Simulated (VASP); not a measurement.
A run of VASP 6.6.1:

INCAR

```
PREC = Accurate ; ENCUT = 520
EDIFF = 1E-6 ; ISMEAR = 0
SIGMA = 0.15 ; LREAL = False
LASPH = True ; NELM = 80
ALGO = Fast ; ISIF = 2
LWAVE = False ; LCHARG = True
GGA = PE ; LELF = True
LVHAR = True ; NBANDS = 18
```

File KPOINTS:

```
regular mesh
0
Gamma
  12 12 8
```

File POSCAR:

```
Au
1.0
    2.8949107597      0.0250178718      0.0043161898
   -1.4257892673      2.3843463248      0.0229959646
    0.0072357138      0.0486920766      5.1025420417
Au
2
Direct
    0.3343565764      0.6683547215      0.7494046135
    0.6656434236      0.3316452785      0.2505953865
```

Potentials or basis: VASP PAW PBE potentials, release 64 (Au).

Launch:

```console
$ cat potpaw_PBE.64/Au/POTCAR > POTCAR
$ mpirun -np 1 vasp_std > vasp.out
```

Hardware: 1 thread of Intel(R) Xeon(R) Platinum 8488C (Sapphire Rapids), with other jobs on the host.

Task: Estimate the wall time of this run.

Result: It took 2.8 min on 1 thread of Intel(R) Xeon(R) Platinum 8488C (Sapphire Rapids), on a shared host, peak memory 0.39 GiB. Counts: scf iterations 12, k points 580.
